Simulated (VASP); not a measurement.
# Ge (Pm-3m) in VASP: a series of runs

Ge is run at these levels: LDA, PBEsol, r2SCAN, PBE; tasks: electric field gradients.

Program: VASP 6.6.1. These are calculated values, not measurements. Logs are shortened: lines on timing, memory, paths and dates and some standing lists are left out, and cuts for length are marked.

## (1) The cell of the first run

The structure is cubic, space group Pm-3m (No. 221). The conventional cell has a = 2.712 Å, b = 2.712 Å, c = 2.712 Å, α = 90.00°, β = 90.00°, γ = 90.00°. Ge (site symmetry m-3m) has 6 Ge at 2.71 Å within 3.6 Å.

This isn't the form of Ge at room conditions, which is diamond.

## (2) Electric field gradients, LDA

INCAR

```
SYSTEM = Ge
PREC = Accurate
ENCUT = 520
EDIFF = 1E-8
ISMEAR = -1
SIGMA = 0.05
LREAL = .FALSE.
LASPH = .TRUE.
NELM = 80
ALGO = Normal
ISIF = 2
LWAVE = .FALSE.
LCHARG = .FALSE.
LEFG = .TRUE.
NBANDS = 13
```

KPOINTS

```
regular mesh
0
G
  13 13 13
  0 0 0
```

POSCAR

```
Ge
1.0
    2.7120740320      0.0000000000      0.0000000000
    0.0000000000      2.7120740320      0.0000000000
    0.0000000000      0.0000000000      2.7120740320
Ge
1
Direct
    0.0000000000      0.0000000000      0.0000000000
```

Potentials or basis: VASP PAW LDA potentials, release 64 (Ge_d).

On the command line:

```
$ cat potpaw_LDA.64/Ge_d/POTCAR > POTCAR
$ mpirun -np 1 vasp_std > vasp.out
```

OUTCAR:

```text
SYSTEM = Ge
   PREC = Accurate
   ENCUT = 520
   EDIFF = 1E-8
   ISMEAR = -1
   LREAL = .FALSE.
   LASPH = .TRUE.
   NELM = 80
   ISIF = 2

 ion  position               nearest neighbor table
   1  0.000  0.000  0.000-

  LATTYP: Found a simple cubic cell.
 ALAT       =     2.7120740320

  Lattice vectors:

 A1 = (   2.7120740320,   0.0000000000,   0.0000000000)
 A2 = (   0.0000000000,   2.7120740320,   0.0000000000)
 A3 = (   0.0000000000,   0.0000000000,   2.7120740320)

Analysis of symmetry for initial positions (statically):
=====================================================================
 Subroutine PRICEL returns:
 Original cell was already a primitive cell.

 Routine SETGRP: Setting up the symmetry group for a
 simple cubic supercell.

 Subroutine GETGRP returns: Found 48 space group operations
 (whereof 48 operations were pure point group operations)
 out of a pool of 48 trial point group operations.

The static configuration has the point symmetry O_h .

Analysis of symmetry for dynamics (positions and initial velocities):
=====================================================================
 Subroutine PRICEL returns:
 Original cell was already a primitive cell.

 Routine SETGRP: Setting up the symmetry group for a
 simple cubic supercell.

 Subroutine GETGRP returns: Found 48 space group operations
 (whereof 48 operations were pure point group operations)
 out of a pool of 48 trial point group operations.

The dynamic configuration has the point symmetry O_h .

 Subroutine INISYM returns: Found 48 space group operations
 (whereof 48 operations are pure point group operations),
 and found     1 'primitive' translations

----------------------------------------------------------------------------------------

                                     Primitive cell

  volume of cell :      19.9482

  direct lattice vectors                    reciprocal lattice vectors
     2.712074032  0.000000000  0.000000000     0.368721498  0.000000000  0.000000000
     0.000000000  2.712074032  0.000000000     0.000000000  0.368721498  0.000000000
     0.000000000  0.000000000  2.712074032     0.000000000  0.000000000  0.368721498

  length of vectors
     2.712074032  2.712074032  2.712074032     0.368721498  0.368721498  0.368721498

  position of ions in fractional coordinates (direct lattice)
     0.000000000  0.000000000  0.000000000

  ion indices of the primitive-cell ions
   primitive index   ion index
                 1           1

----------------------------------------------------------------------------------------

 KPOINTS: regular mesh

Automatic generation of k-mesh.
 Grid dimensions read from file:
 generate k-points for:   13   13   13

 Generating k-lattice:

  Cartesian coordinates                     Fractional coordinates (reciprocal lattice)
     0.028363192  0.000000000  0.000000000     0.076923077  0.000000000  0.000000000
     0.000000000  0.028363192  0.000000000     0.000000000  0.076923077  0.000000000
     0.000000000  0.000000000  0.028363192     0.000000000  0.000000000  0.076923077

  Length of vectors
     0.028363192  0.028363192  0.028363192

  Shift w.r.t. Gamma in fractional coordinates (k-lattice)
     0.000000000  0.000000000  0.000000000

 Subroutine IBZKPT returns following result:
 ===========================================

 Found     84 irreducible k-points:

 Following reciprocal coordinates:
            Coordinates               Weight
  0.000000  0.000000  0.000000      1.000000
  0.076923  0.000000  0.000000      6.000000
  0.153846  0.000000  0.000000      6.000000
  0.230769  0.000000  0.000000      6.000000
  0.307692  0.000000  0.000000      6.000000
  0.384615  0.000000  0.000000      6.000000
[... 16 lines left out ...]
  0.307692  0.307692  0.000000     12.000000
  0.384615  0.307692  0.000000     24.000000
 [... further k-points ...]
   k-points           NKPTS =     84   k-points in BZ     NKDIM =     84   number of bands    NBANDS=     13
   number of dos      NEDOS =    301   number of ions     NIONS =      1
   total plane-waves  NPLWV =   8000
   dimension x,y,z NGX =    20 NGY =   20 NGZ =   20
   dimension x,y,z NGXF=    40 NGYF=   40 NGZF=   40
   ions per type =               1
   NGX,Y,Z   is equivalent  to a cutoff of  12.26, 12.26, 12.26 a.u.
   NGXF,Y,Z  is equivalent  to a cutoff of  24.52, 24.52, 24.52 a.u.
 SYSTEM =  Ge
   PREC   = accura    normal or accurate (medium, high low for compatibility)
   ISTART =      0    job   : 0-new  1-cont  2-samecut
   ICHARG =      2    charge: 1-file 2-atom 10-const
   ISPIN  =      1    spin polarized calculation?
   LNONCOLLINEAR =      F non collinear calculations
   LSORBIT =      F    spin-orbit coupling
   LASPH  =      T    aspherical Exc in radial PAW
   ENCUT  =  520.0 eV  38.22 Ry    6.18 a.u.   5.04  5.04  5.04*2*pi/ulx,y,z
   NELM   =     80;   NELMIN=  2; NELMDL= -5     # of ELM steps
   EDIFF  = 0.1E-07   stopping-criterion for ELM
   LREAL  =      F    real-space projection
   EDIFFG = 0.1E-06   stopping-criterion for IOM
   NSW    =      0    number of steps for IOM
   IBRION =     -1    ionic relax: 0-MD 1-quasi-New 2-CG
   NFREE  =      0    steps in history (QN), initial steepest desc. (CG)
   ISIF   =      2    stress and relaxation
   ISYM   =      2    0-nonsym 1-usesym 2-fastsym
   POTIM  = 0.5000    time-step for ionic-motion
   TEBEG  =    0.0;   TEEND  =   0.0 temperature during run
   PSTRESS=    0.0 pullay stress
   NELECT =      14.0000    total number of electrons
   NUPDOWN=      -1.0000    fix difference up-down
   EMIN   =  10.00;   EMAX   =-10.00  energy-range for DOS
   EFERMI =   0.00;   METHOD = LEGACY
   ISMEAR =    -1;   SIGMA  =   0.05  broadening in eV -4-tet -1-fermi 0-gaus
   EFERMI_NEDOS =   21; number of points for ismear=-14 and -15
   IALGO  =     38    algorithm
   IMIX   =      4    mixing-type and parameters
     AMIX     =   0.40;   BMIX     =  1.00
     AMIX_MAG =   1.60;   BMIX_MAG =  1.00
  volume/ion in A,a.u.               =      19.95       134.62
  Fermi-wavevector in a.u.,A,eV,Ry     =   1.454842  2.749254 28.797637  2.116567
  Thomas-Fermi vector in A             =   2.571946
   LORBIT       =      0    0 simple, 1 ext, 2 COOP (PROOUT), +10 PAW based schemes
   GGA     = CA    functional components
   LHFCALC =     F    Hartree Fock is set to
   AEXX    =    0.0000 exact exchange contribution
   IVDW    =     0    specifies the selected vdW correction
   LEPSILON=     F    determine dielectric tensor
   LRPA    =     F    only Hartree local field effects (RPA)
 non-spin polarized calculation
  energy-cutoff  :      520.00
  volume of cell :       19.95
 maximum number of plane-waves:       552
   NGX = 11   NGY = 11   NGZ = 11

 number of electron      13.9999970 magnetization

 Free energy of the ion-electron system (eV)
  ---------------------------------------------------
  ext. energy  EPLUGINS =         0.00000000
  ---------------------------------------------------
  free energy    TOTEN  =        -4.98188325 eV

  energy without entropy =       -4.97748432  energy(sigma->0) =       -4.97968378

 E-fermi :   5.6762     XC(G=0): -11.1879

 val. band max:        5.6496115249   @ k =   0.4615   0.4615   0.3846
 cond. band min:       5.6856612347   @ k =   0.2308   0.0000   0.0000
 fundamental gap:      0.0360497098
 Fermi energy:         5.6761857461

 k-point     1 :       0.0000    0.0000    0.0000
  band No.  band energies     occupation
      1     -19.1196      2.00000
      2     -19.1196      2.00000
      3     -18.8768      2.00000
      4     -18.8768      2.00000
      5     -18.8768      2.00000
      6      -7.0966      2.00000
      7      12.1320      0.00000
      8      12.1320      0.00000
      9      12.1320      0.00000
     10      15.7434      0.00000
     11      15.7434      0.00000
     12      17.9840      0.00000
     13      34.2861      0.00000

 k-point     2 :       0.0769    0.0000    0.0000
  band No.  band energies     occupation
      1     -19.1189      2.00000
      2     -19.1087      2.00000
      3     -18.8804      2.00000
      4     -18.8804      2.00000
      5     -18.8765      2.00000
      6      -6.9815      2.00000
      7      10.5743      0.00000
      8      12.2418      0.00000
      9      12.2418      0.00000
     10      15.8463      0.00000
     11      16.8143      0.00000
[... 339 lines left out ...]
 k-point    24 :       0.3846    0.3077    0.0000
  band No.  band energies     occupation
      1     -19.0387      2.00000
      2     -18.9915      2.00000
      3     -18.9271      2.00000
      4     -18.9136      2.00000
      5     -18.8774      2.00000
      6      -2.5896      2.00000
      7       3.2432      2.00000
      8       6.0417      0.00134
      9      12.8840      0.00000
     10      15.9662      0.00000
     11      21.0129      0.00000
     12      24.6223      0.00000
     13      25.1834      0.00000

 [... further k-points ...]

------------------------ aborting loop because EDIFF is reached ----------------------------------------

  FORCE on cell =-STRESS in cart. coord.  units (eV):
  Direction    XX          YY          ZZ          XY          YZ          ZX
  --------------------------------------------------------------------------------------
  -------------------------------------------------------------------------------------
  Total       -0.6281860     -0.6281860     -0.6281860      0.0000000     -0.0000000      0.0000000
  in kB      -50.4538381    -50.4538381    -50.4538381      0.0000000     -0.0000000      0.0000000
  external PRESSURE =     -50.4538381 kB  Pullay stress =       0.0000000 kB

 VOLUME and BASIS-vectors are now :
 -----------------------------------------------------------------------------
  energy-cutoff  :      520.00
  volume of cell :       19.95
      direct lattice vectors                 reciprocal lattice vectors
     2.712074032  0.000000000  0.000000000     0.368721498  0.000000000  0.000000000
     0.000000000  2.712074032  0.000000000     0.000000000  0.368721498  0.000000000
     0.000000000  0.000000000  2.712074032     0.000000000  0.000000000  0.368721498

 POSITION                                       TOTAL-FORCE (eV/Angst)
 -----------------------------------------------------------------------------------
      0.00000      0.00000      0.00000         0.000000      0.000000      0.000000
 -----------------------------------------------------------------------------------
    total drift:                               -0.000000      0.000000      0.000000

  FREE ENERGIE OF THE ION-ELECTRON SYSTEM (eV)
  ---------------------------------------------------
  free  energy   TOTEN  =        -4.9818832478 eV

  energy  without entropy=       -4.9774843190  energy(sigma->0) =       -4.97968378

 Electric field gradients (V/A^2)
---------------------------------------------------------------------
 ion       V_xx      V_yy      V_zz      V_xy      V_xz      V_yz
---------------------------------------------------------------------
   1      -0.000     0.000    -0.000     0.000     0.000    -0.000
---------------------------------------------------------------------

 Electric field gradients after diagonalization (V/A^2)
 (convention: |V_zz| > |V_xx| > |V_yy|)
----------------------------------------------------------------------
 ion       V_xx      V_yy      V_zz     asymmetry (V_yy - V_xx)/ V_zz
----------------------------------------------------------------------
   1      -0.000     0.000    -0.000      -0.178
----------------------------------------------------------------------

           NMR quadrupolar parameters

 Cq : quadrupolar parameter    Cq=e*Q*V_zz/h
 eta: asymmetry parameters     (V_yy - V_xx)/ V_zz
 Q  : nuclear electric quadrupole moment in mb (millibarn)
----------------------------------------------------------------------
 ion       Cq(MHz)       eta       Q (mb)
----------------------------------------------------------------------
   1      -0.000      -0.178       1.000
----------------------------------------------------------------------
```

Run time: 5 s. Hardware: 1 thread of Intel Xeon 6975P-C (Granite Rapids), shared host; peak memory 0.12 GiB.

Results:

```yaml
Free_energy: -4.9819 eV
Pressure: -5.0 GPa
Band_gap_on_the_k_mesh: zero (bands 7 and 8 overlap by 8.75 eV)
Largest_electric_field_gradient_by_atom: zero within the noise of the run
```

Levels at points of the mesh, in eV from the Fermi level:
```tsv
k point	band 3	band 4	band 5	band 6	band 7	band 8	band 9	band 10	band 11	band 12
(0.00, 0.00, 0.00)	-24.55	-24.55	-24.55	-12.77	6.46	6.46	6.46	10.07	10.07	12.31
```

Caveat: the cell stands under tension.

(Part 1 of 3 ends here.)
